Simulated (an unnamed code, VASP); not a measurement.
# CaO: VASP beside the unnamed code

Contents of POSCAR:

```
CaO
1.0
    0.0000000000      2.3975473901      2.3975473901
    2.3975473901      0.0000000000      2.3975473901
    2.3975473901      2.3975473901      0.0000000000
Ca O
1 1
Direct
    0.0000000000      0.0000000000      0.0000000000
    0.5000000000      0.5000000000      0.5000000000
```

INCAR.step1

```
PREC = Accurate
ENCUT = 520
EDIFF = 1E-5
ISMEAR = 0
SIGMA = 0.01
LREAL = F
LASPH = T
NELM = 80
ALGO = Normal
ISIF = 2
LWAVE = T
LCHARG = F
GGA = PE
NBANDS = 15
```

INCAR.step2

```
PREC = Accurate
ENCUT = 520
EDIFF = 1E-7
ISMEAR = 0
SIGMA = 0.01
LREAL = F
LASPH = T
NELM = 80
ALGO = Normal
ISIF = 2
LWAVE = F
LCHARG = F
GGA = PE
LHFCALC = T
AEXX = 0.1
HFSCREEN = 0.2078
PRECFOCK = Normal
ISTART = 1
NBANDS = 15
```

KPOINTS

```
Automatic mesh
0
Gamma
  4 4 4
```

Input for the unnamed code:

```yaml
crystal:
  lattice:
    - [0.0, 2.3975473901, 2.3975473901]
    - [2.3975473901, 0.0, 2.3975473901]
    - [2.3975473901, 2.3975473901, 0.0]
  atoms:
    - { symbol: Ca, position: [0.0, 0.0, 0.0] }
    - { symbol: O, position: [0.5, 0.5, 0.5] }
kpoints:
  mp_grid: { grid: [4, 4, 4] }
hamiltonian:
  xc:
    exchange: pbe
    correlation: pbe
    exx: { coeff: 0.1, omega: 0.2078 }
scf:
  occupations: { method: fixed }
  n_extra_bands: 4
output:
  forces: true
  stress: true
  eigenvalues: true
```

Alike in both runs: task single point; functional PBE-based screened hybrid with a share of 0.1 of exact exchange and HFSCREEN = 0.2078; k mesh 4 × 4 × 4; no spin polarisation.

|  | VASP | unnamed code |
| --- | --- | --- |
| version | VASP 6.6.1 | unnamed code |
| potentials or method | VASP PAW PBE potentials, release 64 (Ca_sv, O) | plane waves |
| plane-wave cutoff (eV) | 520 | 420 |
| occupations | gaussian, width 0.01 eV | fixed |
| valence electrons in the cell | 16 | 16 |

```tsv
	VASP	unnamed code	unnamed code less VASP
gap on the k mesh at the Fermi level (eV)	4.28	4.30	+0.019
pressure (GPa)	2.3	1.6	-0.67
```

VASP's potentials were made for PBE, not for PBE-based screened hybrid. The unnamed code's warnings: stress exchange threshold loose, stress scf threshold loose.

The k mesh is coarse, so the values compare programs but aren't converged.

Time and hardware:

|  | VASP | unnamed code |
| --- | --- | --- |
| wall time | not given | 3.5 s |
| run on | 1 core | 4 threads |
| processor | Intel Xeon Platinum 8488C (Sapphire Rapids) | Arm Neoverse N1 |
| launch command | `mpirun -np 1 vasp_std > vasp.out` | `dft run input.yaml --threads 4 --pin off --max-ram 3686MiB --backend cpu --events-out ev --progress --plain --runs-dir out` |

Each time is that of a single run on a host shared with other jobs, which can slow it. A run may also have computed things that aren't shown. The unnamed code was a development build.
